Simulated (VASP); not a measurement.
# ScHO2 (R-3m) in VASP: single point with PBEsol

Aim: the single point of ScHO2 with PBEsol.

Program: VASP 6.6.1. These are calculated values, not measurements. Logs are shortened: lines on timing, memory, paths and dates and some standing lists are left out, and cuts for length are marked.

**1. The cell of the first run**

The structure is trigonal, space group R-3m (No. 166). Conventional cell: a = 3.179 Å, b = 3.179 Å, c = 13.593 Å, α = 90.00°, β = 90.00°, γ = 120.00°. Within 2.8 Å of Sc (site symmetry -3m) lie 6 O at 2.11 Å. H (site symmetry -3m) has 2 O at 1.22 Å within 1.6 Å. O (site symmetry 3m) has 1 H at 1.22 Å within 1.6 Å.

**2. Single point, PBEsol**

INCAR

```
SYSTEM = ScHO2
PREC = Accurate ; ENCUT = 600
EDIFF = 1E-6 ; ISMEAR = 0
SIGMA = 0.01 ; LREAL = .False.
LASPH = .True. ; NELM = 120
ALGO = Normal ; ISIF = 2
LWAVE = .False. ; LCHARG = .False.
GGA = PS ; NBANDS = 20
GGA_COMPAT = .False.
```

KPOINTS

```
Automatic mesh
0
Gamma
  6 6 6
  0 0 0
```

POSCAR

```
ScHO2
1.0
    1.5896468333      0.9177843333      4.5309200000
   -1.5896468333      0.9177843333      4.5309200000
    0.0000000000     -1.8355686667      4.5309200000
Sc H O
1 1 2
Direct
    0.0000000000      0.0000000000      0.0000000000
    0.5000000000      0.5000000000      0.5000000000
    0.5897000000      0.5897000000      0.5897000000
    0.4103000000      0.4103000000      0.4103000000
```

Potentials or basis: VASP PAW PBE potentials, release 64 (Sc_sv, H, O).

Launch:

```sh
$ cat potpaw_PBE.64/Sc_sv/POTCAR potpaw_PBE.64/H/POTCAR potpaw_PBE.64/O/POTCAR > POTCAR
$ mpirun -np 1 vasp_std > vasp.out
```

OUTCAR:

```text
SYSTEM = ScHO2
   PREC = Accurate
   ENCUT = 600
   EDIFF = 1E-6
   ISMEAR = 0
   LREAL = .False.
   LASPH = .True.
   NELM = 120
   ISIF = 2
   GGA = PS

 ion  position               nearest neighbor table
   1  0.000  0.000  0.000-   3 2.11   3 2.11   4 2.11   4 2.11   3 2.11   4 2.11
   2  0.500  0.500  0.500-   3 1.22   4 1.22
   3  0.590  0.590  0.590-   2 1.22   1 2.11   1 2.11   1 2.11
   4  0.410  0.410  0.410-   2 1.22   1 2.11   1 2.11   1 2.11

  LATTYP: Found a trigonal (rhomboedric) cell.
 ALAT       =     4.8886134214
 COS(alpha) =     0.7885241572

  Lattice vectors:

 A1 = (   1.5896468333,   0.9177843333,   4.5309200000)
 A2 = (  -1.5896468333,   0.9177843333,   4.5309200000)
 A3 = (   0.0000000000,  -1.8355686667,   4.5309200000)

Analysis of symmetry for initial positions (statically):
=====================================================================
 Subroutine PRICEL returns:
 Original cell was already a primitive cell.

 Routine SETGRP: Setting up the symmetry group for a
 trigonal (rhombohedral) supercell.

 Subroutine GETGRP returns: Found 12 space group operations
 (whereof 12 operations were pure point group operations)
 out of a pool of 12 trial point group operations.

The static configuration has the point symmetry D_3d.

Analysis of symmetry for dynamics (positions and initial velocities):
=====================================================================
 Subroutine PRICEL returns:
 Original cell was already a primitive cell.

 Routine SETGRP: Setting up the symmetry group for a
 trigonal (rhombohedral) supercell.

 Subroutine GETGRP returns: Found 12 space group operations
 (whereof 12 operations were pure point group operations)
 out of a pool of 12 trial point group operations.

The dynamic configuration has the point symmetry D_3d.

 Subroutine INISYM returns: Found 12 space group operations
 (whereof 12 operations are pure point group operations),
 and found     1 'primitive' translations

----------------------------------------------------------------------------------------

                                     Primitive cell

  volume of cell :      39.6624

  direct lattice vectors                    reciprocal lattice vectors
     1.589646833  0.917784333  4.530920000     0.314535273  0.181596766  0.073568576
    -1.589646833  0.917784333  4.530920000    -0.314535273  0.181596766  0.073568576
     0.000000000 -1.835568667  4.530920000     0.000000000 -0.363193532  0.073568576

  length of vectors
     4.888613421  4.888613421  4.888614157     0.370570045  0.370570045  0.370569665

  position of ions in fractional coordinates (direct lattice)
     0.000000000  0.000000000  0.000000000
     0.500000000  0.500000000  0.500000000
     0.589700000  0.589700000  0.589700000
     0.410300000  0.410300000  0.410300000

  ion indices of the primitive-cell ions
   primitive index   ion index
                 1           1
                 2           2
                 3           3
                 4           4

----------------------------------------------------------------------------------------

 KPOINTS: Automatic mesh

Automatic generation of k-mesh.
 Grid dimensions read from file:
 generate k-points for:    6    6    6

 Generating k-lattice:

  Cartesian coordinates                     Fractional coordinates (reciprocal lattice)
     0.052422545  0.030266128  0.012261429     0.166666667 -0.000000000 -0.000000000
    -0.052422545  0.030266128  0.012261429    -0.000000000  0.166666667 -0.000000000
     0.000000000 -0.060532255  0.012261429    -0.000000000 -0.000000000  0.166666667

  Length of vectors
     0.061761674  0.061761674  0.061761611

  Shift w.r.t. Gamma in fractional coordinates (k-lattice)
     0.000000000  0.000000000  0.000000000

 Subroutine IBZKPT returns following result:
 ===========================================

 Found     32 irreducible k-points:

 Following reciprocal coordinates:
            Coordinates               Weight
  0.000000  0.000000  0.000000      1.000000
  0.166667  0.000000  0.000000      6.000000
  0.333333  0.000000 -0.000000      6.000000
  0.500000  0.000000  0.000000      3.000000
  0.166667  0.166667  0.000000      6.000000
  0.333333  0.166667  0.000000     12.000000
[... 16 lines left out ...]
  0.500000  0.500000  0.166667      6.000000
 -0.333333  0.500000  0.166667     12.000000
 [... further k-points ...]
   k-points           NKPTS =     32   k-points in BZ     NKDIM =     32   number of bands    NBANDS=     20
   number of dos      NEDOS =    301   number of ions     NIONS =      4
   total plane-waves  NPLWV =  64000
   dimension x,y,z NGX =    40 NGY =   40 NGZ =   40
   dimension x,y,z NGXF=    80 NGYF=   80 NGZF=   80
   ions per type =               1   1   2
   NGX,Y,Z   is equivalent  to a cutoff of  13.60, 13.60, 13.60 a.u.
   NGXF,Y,Z  is equivalent  to a cutoff of  27.21, 27.21, 27.21 a.u.
 SYSTEM =  ScHO2
   PREC   = accura    normal or accurate (medium, high low for compatibility)
   ISTART =      0    job   : 0-new  1-cont  2-samecut
   ICHARG =      2    charge: 1-file 2-atom 10-const
   ISPIN  =      1    spin polarized calculation?
   LNONCOLLINEAR =      F non collinear calculations
   LSORBIT =      F    spin-orbit coupling
   LASPH  =      T    aspherical Exc in radial PAW
   ENCUT  =  600.0 eV  44.10 Ry    6.64 a.u.   9.76  9.76  9.76*2*pi/ulx,y,z
   NELM   =    120;   NELMIN=  2; NELMDL= -5     # of ELM steps
   EDIFF  = 0.1E-05   stopping-criterion for ELM
   LREAL  =      F    real-space projection
   EDIFFG = 0.1E-04   stopping-criterion for IOM
   NSW    =      0    number of steps for IOM
   IBRION =     -1    ionic relax: 0-MD 1-quasi-New 2-CG
   NFREE  =      0    steps in history (QN), initial steepest desc. (CG)
   ISIF   =      2    stress and relaxation
   ISYM   =      2    0-nonsym 1-usesym 2-fastsym
   POTIM  = 0.5000    time-step for ionic-motion
   TEBEG  =    0.0;   TEEND  =   0.0 temperature during run
   PSTRESS=    0.0 pullay stress
   NELECT =      24.0000    total number of electrons
   NUPDOWN=      -1.0000    fix difference up-down
   EMIN   =  10.00;   EMAX   =-10.00  energy-range for DOS
   EFERMI =   0.00;   METHOD = LEGACY
   ISMEAR =     0;   SIGMA  =   0.01  broadening in eV -4-tet -1-fermi 0-gaus
   EFERMI_NEDOS =   21; number of points for ismear=-14 and -15
   IALGO  =     38    algorithm
   IMIX   =      4    mixing-type and parameters
     AMIX     =   0.40;   BMIX     =  1.00
     AMIX_MAG =   1.60;   BMIX_MAG =  1.00
  volume/ion in A,a.u.               =       9.92        66.91
  Fermi-wavevector in a.u.,A,eV,Ry     =   1.384689  2.616683 26.087319  1.917364
  Thomas-Fermi vector in A             =   2.509170
   LORBIT       =      0    0 simple, 1 ext, 2 COOP (PROOUT), +10 PAW based schemes
   GGA     = PS    functional components
   LHFCALC =     F    Hartree Fock is set to
   AEXX    =    0.0000 exact exchange contribution
   IVDW    =     0    specifies the selected vdW correction
   LEPSILON=     F    determine dielectric tensor
   LRPA    =     F    only Hartree local field effects (RPA)
 non-spin polarized calculation
 Gauss-broadening in eV      SIGMA  =   0.01
  energy-cutoff  :      600.00
  volume of cell :       39.66
 maximum number of plane-waves:      1345
   NGX = 19   NGY = 19   NGZ = 19

 number of electron      24.0000005 magnetization

 Free energy of the ion-electron system (eV)
  ---------------------------------------------------
  ext. energy  EPLUGINS =         0.00000000
  ---------------------------------------------------
  free energy    TOTEN  =       -30.87525050 eV

  energy without entropy =      -30.87525050  energy(sigma->0) =      -30.87525050

 E-fermi :   1.4431     XC(G=0): -10.5560

 val. band max:        1.3802047749   @ k =  -0.1667   0.1667   0.0000
 cond. band min:       5.4476331688   @ k =   0.5000   0.5000   0.0000
 fundamental gap:      4.0674283939
 Fermi energy:         1.4430507947

 k-point     1 :       0.0000    0.0000    0.0000
  band No.  band energies     occupation
      1     -45.4989      2.00000
      2     -24.3986      2.00000
      3     -24.0087      2.00000
      4     -24.0087      2.00000
      5     -16.1578      2.00000
      6     -13.8462      2.00000
[... 12 lines left out ...]
     19      12.3659      0.00000
     20      16.3720      0.00000

 k-point     2 :       0.1667    0.0000    0.0000
  band No.  band energies     occupation
      1     -45.4807      2.00000
      2     -24.3550      2.00000
      3     -24.1919      2.00000
      4     -24.0386      2.00000
      5     -15.8934      2.00000
      6     -14.0069      2.00000
[... 12 lines left out ...]
     19      13.6096      0.00000
     20      16.3890      0.00000

 k-point     3 :       0.3333    0.0000   -0.0000
  band No.  band energies     occupation
      1     -45.4442      2.00000
      2     -24.5426      2.00000
      3     -24.2542      2.00000
      4     -24.0978      2.00000
      5     -15.3654      2.00000
      6     -14.3372      2.00000
[... 12 lines left out ...]
     19      14.1597      0.00000
     20      15.5818      0.00000

 k-point     4 :       0.5000    0.0000    0.0000
  band No.  band energies     occupation
      1     -45.4258      2.00000
      2     -24.7028      2.00000
      3     -24.2068      2.00000
      4     -24.1271      2.00000
      5     -15.0788      2.00000
      6     -14.5266      2.00000
[... 429 lines left out ...]
 k-point    23 :       0.5000    0.5000    0.1667
  band No.  band energies     occupation
      1     -45.4441      2.00000
      2     -24.5334      2.00000
      3     -24.2613      2.00000
      4     -24.0983      2.00000
      5     -15.5736      2.00000
      6     -14.1130      2.00000
[... 12 lines left out ...]
     19      13.3707      0.00000
     20      14.6575      0.00000

 k-point    24 :      -0.3333    0.5000    0.1667
  band No.  band energies     occupation
      1     -45.4257      2.00000
      2     -24.6001      2.00000
      3     -24.2419      2.00000
      4     -24.2006      2.00000
      5     -15.5072      2.00000
      6     -14.0228      2.00000
[... 12 lines left out ...]
     19      13.8825      0.00000
     20      14.7904      0.00000

 [... further k-points ...]

------------------------ aborting loop because EDIFF is reached ----------------------------------------

  FORCE on cell =-STRESS in cart. coord.  units (eV):
  Direction    XX          YY          ZZ          XY          YZ          ZX
  --------------------------------------------------------------------------------------
  -------------------------------------------------------------------------------------
  Total        0.4319327      0.4319339     -0.6952972      0.0000000      0.0000000      0.0000000
  in kB       17.4480837     17.4481334    -28.0867898      0.0000000      0.0000000      0.0000000
  external PRESSURE =       2.2698091 kB  Pullay stress =       0.0000000 kB

 VOLUME and BASIS-vectors are now :
 -----------------------------------------------------------------------------
  energy-cutoff  :      600.00
  volume of cell :       39.66
      direct lattice vectors                 reciprocal lattice vectors
     1.589646833  0.917784333  4.530920000     0.314535273  0.181596766  0.073568576
    -1.589646833  0.917784333  4.530920000    -0.314535273  0.181596766  0.073568576
     0.000000000 -1.835568667  4.530920000     0.000000000 -0.363193532  0.073568576

 POSITION                                       TOTAL-FORCE (eV/Angst)
 -----------------------------------------------------------------------------------
      0.00000      0.00000      0.00000        -0.000000      0.000000     -0.000000
      0.00000     -0.00000      6.79638         0.000000      0.000000      0.000000
      0.00000     -0.00000      8.01565        -0.000000      0.000000     -0.112229
      0.00000     -0.00000      5.57711        -0.000000     -0.000000      0.112229
 -----------------------------------------------------------------------------------
    total drift:                                0.000000      0.000000     -0.000000

  FREE ENERGIE OF THE ION-ELECTRON SYSTEM (eV)
  ---------------------------------------------------
  free  energy   TOTEN  =       -30.8752505022 eV

  energy  without entropy=      -30.8752505022  energy(sigma->0) =      -30.87525050
```

Run time: 79 s. Hardware: 1 thread of Intel Xeon (Emerald Rapids), shared host; peak memory 0.25 GiB.

What came out:

- Free energy: -30.8753 eV
- Pressure: 0.2 GPa
- Largest force: 0.112 eV/Å
- Band gap on the k mesh: 4.07 eV (least direct gap 4.48 eV)

Forces in eV/Å, atoms in the order of the input:
```
Sc   0.000  0.000  0.000
H    0.000  0.000  0.000
O    0.000  0.000 -0.112
O    0.000  0.000  0.112
```

Levels at points of the mesh, in eV from the valence-band top:
| k point | band 10 | band 11 | band 12 | band 13 | band 14 | band 15 |
| --- | --- | --- | --- | --- | --- | --- |
| (0.00, 0.00, 0.00) | -0.46 | -0.46 | -0.13 | 4.86 | 5.00 | 5.00 |
| (0.50, 0.00, 0.00) | -1.31 | -1.26 | -0.70 | 4.44 | 5.86 | 6.24 |
| (0.50, 0.50, 0.00) | -1.67 | -1.17 | -0.69 | 4.07 | 5.96 | 6.26 |
| (0.50, 0.50, 0.50) | -2.51 | -0.02 | -0.02 | 5.02 | 5.02 | 5.87 |

Caveat: the PAW data sets were made with another functional, which shifts forces and pressure a little.
